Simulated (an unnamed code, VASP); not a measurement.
Zr2CoSi2O3: VASP beside the unnamed code

```
O Zr Si Co
1.0
     3.61747    0.00000    0.00000
    -1.80873    3.13282    0.00000
     0.00000    0.00000   19.53148
O Zr Si Co
3 2 2 1
Direct
  0.00000 0.00000 0.30564
  0.33333 0.66667 0.38519
  0.66667 0.33333 0.45826
  0.66667 0.33333 0.34583
  0.33333 0.66667 0.49734
  0.66667 0.33333 0.60531
  0.00000 0.00000 0.69131
  0.33333 0.66667 0.65327
```

Alike in both runs: functional PBE; k mesh 12 × 12 × 1; occupations methfessel-paxton of order 1, width 0.1 eV; no spin polarisation.

The unnamed code relaxed the structure, and its values are those at the end. VASP's run is a single point on that final structure, the one shown.

|  | VASP | unnamed code |
| --- | --- | --- |
| version | VASP 6.6.1 | unnamed code |
| potentials or method | VASP PAW PBE potentials, release 64 (O, Zr_sv, Si, Co), cutoff 520 eV | scalar-relativistic, plane waves, PAW |
| valence electrons in the cell | 59 | 67 |

|  | VASP | unnamed code | unnamed code less VASP |
| --- | --- | --- | --- |
| gap on the k mesh at the Fermi level (eV) | none | none | - |
| rms of the force components (eV/Å) | 0.014 | 0.004 | -0.0094 |

A gap of «none» marks a metal or a gap that the smearing closes. With one functional, cell and mesh, what is left measures potentials, basis and numerics. VASP's potentials hold 59 valence electrons a cell and the unnamed code's 67, so a difference there can come from the potentials and not from the codes. The unnamed code's warnings: vacuum density over bound, xc potential rough in thin density.

Cost of the runs:

|  | VASP | unnamed code |
| --- | --- | --- |
| wall time | not given | 24 s |
| run on | 1 core | 4 threads |
| processor | Intel Xeon 8259CL | Intel Xeon Platinum 8259CL (Skylake/Cascade Lake) |
| launch command | `mpirun -np 1 vasp_std > vasp.out` | `dft run input.yaml --threads 4 --pin off --max-ram 11264MiB --backend cpu --events-out ev --progress --plain --runs-dir out` |

Each time is that of a single run on a shared host, so it is rough. The unnamed code's time covers its whole relaxation, of 4 steps. The unnamed code was a development build. These times show the scale of the cost.
